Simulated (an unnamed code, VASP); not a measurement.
**Sc: VASP beside the unnamed code**

```xyz
2
Lattice="0.0000 3.1775 3.1775 3.1775 0.0000 3.1775 3.1775 3.1775 0.0000" Properties=species:S:1:pos:R:3 pbc="T T T"
Sc   -0.7944   -0.7944   -0.7944
Sc    0.7944    0.7944    0.7944
```

Change from the starting cell: volume scaled by 0.92, LAPW.

Alike in both runs: task single point; functional PBE; k mesh 12 × 12 × 12; occupations fermi-dirac, width 0.08 eV; no spin polarisation.

|  | VASP | unnamed code |
| --- | --- | --- |
| version | VASP 6.6.1 | unnamed code |
| potentials or method | VASP PAW PBE potentials, release 64 (Sc_sv), cutoff 520 eV | all-electron LAPW, scalar-relativistic |

```tsv
	VASP	unnamed code	unnamed code less VASP
pressure (GPa)	0.9	0.9	-0.03
```

The unnamed code ran all-electron here, and VASP with PAW potentials.

Run times:

- unnamed code: 8.4 s of wall time on 1 thread of an Intel Xeon 6975P-C (Granite Rapids), started by `dft run input.yaml --threads 1 --pin off --max-ram 2048MiB --backend cpu --events-out ev --progress --plain --runs-dir out`.

Each run was timed once on a shared host, so it is rough. A time includes anything else that the run computed. The unnamed code was a development build.
